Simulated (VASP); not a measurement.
Write the native input for VASP 6.6.1 that does the following.

* Task: single point
* Functional: PBEsol
* Potentials or basis: VASP PAW PBE potentials, release 64 (Au, C)
* Cutoff: 520 eV
* k mesh: 9 × 9 × 1
* Occupations: gaussian, width 0.1 eV
* Spin: no spin polarisation
* Dipole correction: yes
* Further INCAR settings: ALGO = Normal; EDIFF = 1e-06; NBANDS = 26

The structure of Au3C lies in POSCAR:

```
Au3C
1.0
    2.8877312819      0.0000000000      0.0000000000
    0.0000000000      2.8877312819      0.0000000000
    0.0000000000      0.0000000000     19.5329374166
Au C
3 1
Direct
    0.5000000000      0.5000000000      0.2047823077
    0.0000000000      0.0000000000      0.3080165616
    0.5000000000      0.5000000000      0.4165469976
    0.5000000000      1.0000000000      0.4875063473
```

These files were run (other wordings do the same):

INCAR

```
SYSTEM = Au3C
ALGO     = Normal         ! electronic algorithm
DIPOL    = 0.5 0.5 0.354
EDIFF    = 1E-6           ! SCF threshold, eV
ENCUT    = 520            ! plane-wave cutoff, eV
GGA      = PS             ! functional
IDIPOL   = 3            
ISIF     = 2              ! what is computed and relaxed
ISMEAR   = 0              ! smearing method
LASPH    = .True.         ! aspherical terms in the spheres
LCHARG   = .True.         ! write CHGCAR
LDIPOL   = .True.       
LELF     = .True.         ! ELF
LREAL    = .False.        ! projectors in reciprocal space
LVACPOTAV= .True.       
LVHAR    = .True.       
LWAVE    = .False.        ! write WAVECAR
NBANDS   = 26             ! bands
NELM     = 100            ! most SCF steps
PREC     = Accurate       ! precision mode
SIGMA    = 0.1            ! smearing width, eV
```

KPOINTS

```
k-points
0
Gamma
  9 9 1
  0 0 0
```

Potentials or basis: VASP PAW PBE potentials, release 64 (Au, C).

Command:

```console
$ cat potpaw_PBE.64/Au/POTCAR potpaw_PBE.64/C/POTCAR > POTCAR
$ mpirun -np 1 vasp_std > vasp.out
```

Results of the run:

```json
{"Largest force": "0.059 eV/Å", "Band gap on the k mesh": "zero (an odd number of electrons rules out a gap without spin polarisation)"}
```

Caveat: the PAW data sets were made with another functional, which shifts forces and pressure a little; spin-orbit coupling is left out, which moves the levels of the heavy elements.

Wall time 3 min on 1 thread of AMD EPYC 7R13 Processor (Zen 3), on a shared host, peak memory 0.29 GiB.
